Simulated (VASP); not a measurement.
# Sr2O (Pn-3m) in VASP: notebook, part 2 of 2

VASP 6.6.1.

## 3. Relaxation of cell and atoms, PBEsol

This run uses another cell than the first one, of 30.10 Å³/atom.

The input, INCAR:

```
SYSTEM = Sr2O
PREC     = Accurate       ! precision mode
ENCUT    = 600            ! plane-wave cutoff, eV
EDIFF    = 1E-7           ! SCF threshold, eV
ISMEAR   = 0              ! smearing method
SIGMA    = 0.1            ! smearing width, eV
LREAL    = .FALSE.        ! projectors in reciprocal space
LASPH    = .TRUE.         ! aspherical terms in the spheres
NELM     = 60             ! most SCF steps
ALGO     = Normal         ! electronic algorithm
ISIF     = 3              ! what is computed and relaxed
LWAVE    = .FALSE.        ! write WAVECAR
LCHARG   = .FALSE.        ! write CHGCAR
GGA      = PS             ! functional
IBRION   = 2              ! ionic algorithm
NSW      = 80             ! ionic steps
EDIFFG   = -0.01          ! ionic threshold
```

The input, KPOINTS:

```
Automatic mesh
0
G
  6 6 6
  0 0 0
```

The input, POSCAR:

```
Sr2O
1.0
    5.6525025723      0.0000000000      0.0000000000
    0.0000000000      5.6525025723      0.0000000000
    0.0000000000      0.0000000000      5.6525025723
Sr O
4 2
Direct
    0.2500000000      0.2500000000      0.2500000000
    0.2500000000      0.7500000000      0.7500000000
    0.7500000000      0.7500000000      0.2500000000
    0.7500000000      0.2500000000      0.7500000000
    0.0000000000      0.0000000000      0.0000000000
    0.5000000000      0.5000000000      0.5000000000
```

Potentials or basis: VASP PAW PBE potentials, release 64 (Sr_sv, O).

Launch:

```console
$ cat potpaw_PBE.64/Sr_sv/POTCAR potpaw_PBE.64/O/POTCAR > POTCAR
$ mpirun -np 1 vasp_std > vasp.out
```

OUTCAR:

```text
SYSTEM = Sr2O
   PREC = Accurate
   ENCUT = 600
   EDIFF = 1E-7
   ISMEAR = 0
   LREAL = .FALSE.
   LASPH = .TRUE.
   NELM = 60
   ISIF = 3
   GGA = PS
   IBRION = 2
   NSW = 80
   EDIFFG = -0.01

 ion  position               nearest neighbor table
   1  0.250  0.250  0.250-   5 2.45   6 2.45   4 4.00   2 4.00   3 4.00   2 4.00   4 4.00   2 4.00
                             3 4.00   2 4.00   3 4.00   4 4.00   4 4.00   3 4.00
   2  0.250  0.750  0.750-   5 2.45   6 2.45   4 4.00   1 4.00   3 4.00   1 4.00   3 4.00   1 4.00
                             4 4.00   1 4.00   3 4.00   4 4.00   3 4.00   4 4.00
   3  0.750  0.750  0.250-   5 2.45   6 2.45   4 4.00   1 4.00   2 4.00   2 4.00   4 4.00   1 4.00
                             4 4.00   4 4.00   1 4.00   2 4.00   2 4.00   1 4.00
   4  0.750  0.250  0.750-   5 2.45   6 2.45   3 4.00   1 4.00   2 4.00   1 4.00   3 4.00   2 4.00
                             3 4.00   3 4.00   1 4.00   2 4.00   1 4.00   2 4.00
   5  0.000  0.000  0.000-   1 2.45   2 2.45   3 2.45   4 2.45
   6  0.500  0.500  0.500-   1 2.45   2 2.45   3 2.45   4 2.45

  LATTYP: Found a simple cubic cell.
 ALAT       =     5.6525025723

  Lattice vectors:

 A1 = (   5.6525025723,   0.0000000000,   0.0000000000)
 A2 = (   0.0000000000,   5.6525025723,   0.0000000000)
 A3 = (   0.0000000000,   0.0000000000,   5.6525025723)

Analysis of symmetry for initial positions (statically):
=====================================================================
 Subroutine PRICEL returns:
 Original cell was already a primitive cell.

 Routine SETGRP: Setting up the symmetry group for a
 simple cubic supercell.

 Subroutine GETGRP returns: Found 48 space group operations
 (whereof 24 operations were pure point group operations)
 out of a pool of 48 trial point group operations.

The static configuration has the point symmetry T_d .
 The point group associated with its full space group is O_h .

Analysis of symmetry for dynamics (positions and initial velocities):
=====================================================================
 Subroutine PRICEL returns:
 Original cell was already a primitive cell.

 Routine SETGRP: Setting up the symmetry group for a
 simple cubic supercell.

 Subroutine GETGRP returns: Found 48 space group operations
 (whereof 24 operations were pure point group operations)
 out of a pool of 48 trial point group operations.

The dynamic configuration has the point symmetry T_d .
 The point group associated with its full space group is O_h .

 Subroutine INISYM returns: Found 48 space group operations
 (whereof 24 operations are pure point group operations),
 and found     1 'primitive' translations

----------------------------------------------------------------------------------------

                                     Primitive cell

[... 134 lines left out ...]

 number of electron      52.0000016 magnetization

 Free energy of the ion-electron system (eV)
  ---------------------------------------------------
  ext. energy  EPLUGINS =         0.00000000
  ---------------------------------------------------
  free energy    TOTEN  =       -27.25303204 eV

  energy without entropy =      -27.23913082  energy(sigma->0) =      -27.24608143

------------------------ aborting loop because EDIFF is reached ----------------------------------------

  FORCE on cell =-STRESS in cart. coord.  units (eV):
  Direction    XX          YY          ZZ          XY          YZ          ZX
  --------------------------------------------------------------------------------------
  -------------------------------------------------------------------------------------
  Total        0.4486219      0.4486219      0.4486219     -0.0000000     -0.0000000      0.0000000
  in kB        3.9798687      3.9798687      3.9798687     -0.0000000     -0.0000000      0.0000000
  external PRESSURE =       3.9798687 kB  Pullay stress =       0.0000000 kB

 VOLUME and BASIS-vectors are now :
 -----------------------------------------------------------------------------
  energy-cutoff  :      600.00
  volume of cell :      180.60
      direct lattice vectors                 reciprocal lattice vectors
     5.652502572  0.000000000  0.000000000     0.176912790  0.000000000  0.000000000
     0.000000000  5.652502572  0.000000000     0.000000000  0.176912790  0.000000000
     0.000000000  0.000000000  5.652502572     0.000000000  0.000000000  0.176912790

 POSITION                                       TOTAL-FORCE (eV/Angst)
 -----------------------------------------------------------------------------------
      1.41313      1.41313      1.41313         0.000000      0.000000     -0.000000
      1.41313      4.23938      4.23938        -0.000000     -0.000000      0.000000
      4.23938      4.23938      1.41313        -0.000000      0.000000      0.000000
      4.23938      1.41313      4.23938         0.000000      0.000000      0.000000
      0.00000      0.00000      0.00000        -0.000000      0.000000      0.000000
      2.82625      2.82625      2.82625         0.000000     -0.000000     -0.000000
 -----------------------------------------------------------------------------------
    total drift:                               -0.000000     -0.000000      0.000000

  FREE ENERGIE OF THE ION-ELECTRON SYSTEM (eV)
  ---------------------------------------------------
  free  energy   TOTEN  =       -27.2530320361 eV

  energy  without entropy=      -27.2391308167  energy(sigma->0) =      -27.24608143

--------------------------------------- Ionic step        2  -------------------------------------------

 number of electron      52.0000017 magnetization

 Free energy of the ion-electron system (eV)
  ---------------------------------------------------
  ext. energy  EPLUGINS =         0.00000000
  ---------------------------------------------------
  free energy    TOTEN  =       -27.25533550 eV

  energy without entropy =      -27.24139462  energy(sigma->0) =      -27.24836506

 E-fermi :   2.2362     XC(G=0):  -8.4254

 val. band max:        2.2247409394   @ k =   0.3333   0.3333   0.0000
 cond. band min:       2.3616095153   @ k =   0.3333   0.3333   0.1667
 fundamental gap:      0.1368685759
 Fermi energy:         2.2361663760

 k-point     1 :       0.0000    0.0000    0.0000
  band No.  band energies     occupation
      1     -33.1466      2.00000
      2     -33.0924      2.00000
      3     -33.0924      2.00000
      4     -33.0924      2.00000
      5     -16.6879      2.00000
      6     -15.5228      2.00000
[... 669 lines left out ...]
     30       3.8231      0.00000
     31       4.9444      0.00000

------------------------ aborting loop because EDIFF is reached ----------------------------------------

  FORCE on cell =-STRESS in cart. coord.  units (eV):
  Direction    XX          YY          ZZ          XY          YZ          ZX
  --------------------------------------------------------------------------------------
  -------------------------------------------------------------------------------------
  Total       -0.0318997     -0.0318997     -0.0318997      0.0000000      0.0000000     -0.0000000
  in kB       -0.2799518     -0.2799518     -0.2799518      0.0000000      0.0000000     -0.0000000
  external PRESSURE =      -0.2799518 kB  Pullay stress =       0.0000000 kB

 VOLUME and BASIS-vectors are now :
 -----------------------------------------------------------------------------
  energy-cutoff  :      600.00
  volume of cell :      182.56
      direct lattice vectors                 reciprocal lattice vectors
     5.672891819 -0.000000000  0.000000000     0.176276938  0.000000000 -0.000000000
    -0.000000000  5.672891819  0.000000000     0.000000000  0.176276938  0.000000000
     0.000000000 -0.000000000  5.672891819     0.000000000  0.000000000  0.176276938

 POSITION                                       TOTAL-FORCE (eV/Angst)
 -----------------------------------------------------------------------------------
      1.41822      1.41822      1.41822         0.000000     -0.000000      0.000000
      1.41822      4.25467      4.25467        -0.000000     -0.000000     -0.000000
      4.25467      4.25467      1.41822         0.000000     -0.000000      0.000000
      4.25467      1.41822      4.25467        -0.000000      0.000000     -0.000000
      5.67289     -0.00000      0.00000        -0.000000      0.000000     -0.000000
      2.83645      2.83645      2.83645         0.000000     -0.000000      0.000000
 -----------------------------------------------------------------------------------
    total drift:                               -0.000000     -0.000000      0.000000

  FREE ENERGIE OF THE ION-ELECTRON SYSTEM (eV)
  ---------------------------------------------------
  free  energy   TOTEN  =       -27.2553354976 eV

  energy  without entropy=      -27.2413946188  energy(sigma->0) =      -27.24836506

 reached required accuracy - stopping structural energy minimisation
```

Wall time 6.8 min (1 thread of Intel Xeon 8259CL, shared host); peak memory 0.4 GiB.

What came out:

| Quantity | Value |
| --- | --- |
| Free energy | -27.2553 eV |
| Relaxed volume | 30.43 Å³/atom |
| Relaxed cell | a = 5.673 Å, b = 5.673 Å, c = 5.673 Å, α = 90.00°, β = 90.00°, γ = 90.00° |
| Space group after relaxing (to 0.1 Å) | Pn-3m (No. 224) |
| Energy gained by relaxing | 0.4 meV/atom |
| Ionic steps | 2 |
| Pressure after relaxing | 0.0 GPa |
| Band gap on the k mesh | zero (bands 26 and 27 overlap by 1.04 eV) |

Step by step:
```tsv
step	energy change (eV)	largest force (eV/Å)	pressure (GPa)	volume (Å³)
1	0.0000	0.0000	0.40	180.60
2	-0.0023	0.0000	-0.03	182.56
```

Final structure:
```cif
data_structure
_symmetry_space_group_name_H-M 'P 1'
_symmetry_Int_Tables_number 1
_cell_length_a 5.6729
_cell_length_b 5.6729
_cell_length_c 5.6729
_cell_angle_alpha 90.000
_cell_angle_beta 90.000
_cell_angle_gamma 90.000
_cell_volume 182.56
loop_
_atom_site_label
_atom_site_type_symbol
_atom_site_fract_x
_atom_site_fract_y
_atom_site_fract_z
_atom_site_occupancy
Sr1 Sr 0.25000 0.25000 0.25000 1
Sr2 Sr 0.25000 0.75000 0.75000 1
Sr3 Sr 0.75000 0.75000 0.25000 1
Sr4 Sr 0.75000 0.25000 0.75000 1
O1 O 0.00000 0.00000 0.00000 1
O2 O 0.50000 0.50000 0.50000 1
```

Levels at points of the mesh, in eV from the Fermi level:
| k point | band 22 | band 23 | band 24 | band 25 | band 26 | band 27 | band 28 | band 29 | band 30 | band 31 |
| --- | --- | --- | --- | --- | --- | --- | --- | --- | --- | --- |
| (0.00, 0.00, 0.00) | -2.83 | -2.25 | -2.25 | -2.25 | 0.54 | 0.54 | 0.55 | 0.55 | 0.55 | 1.87 |
| (0.50, 0.00, 0.00) | -3.18 | -2.74 | -2.74 | -1.09 | -1.09 | 1.11 | 1.11 | 1.45 | 1.45 | 1.62 |
| (0.50, 0.50, 0.00) | -2.96 | -2.52 | -2.52 | -0.29 | -0.29 | -0.08 | -0.08 | 1.70 | 1.70 | 1.93 |
| (0.50, 0.50, 0.50) | -2.47 | -2.47 | -2.47 | -0.50 | -0.50 | -0.50 | 1.59 | 1.59 | 1.59 | 2.71 |

Caveat: the PAW data sets were made with another functional, which shifts forces and pressure a little.

The gap in the log of VASP goes by the Fermi energy; the results here count the filled bands.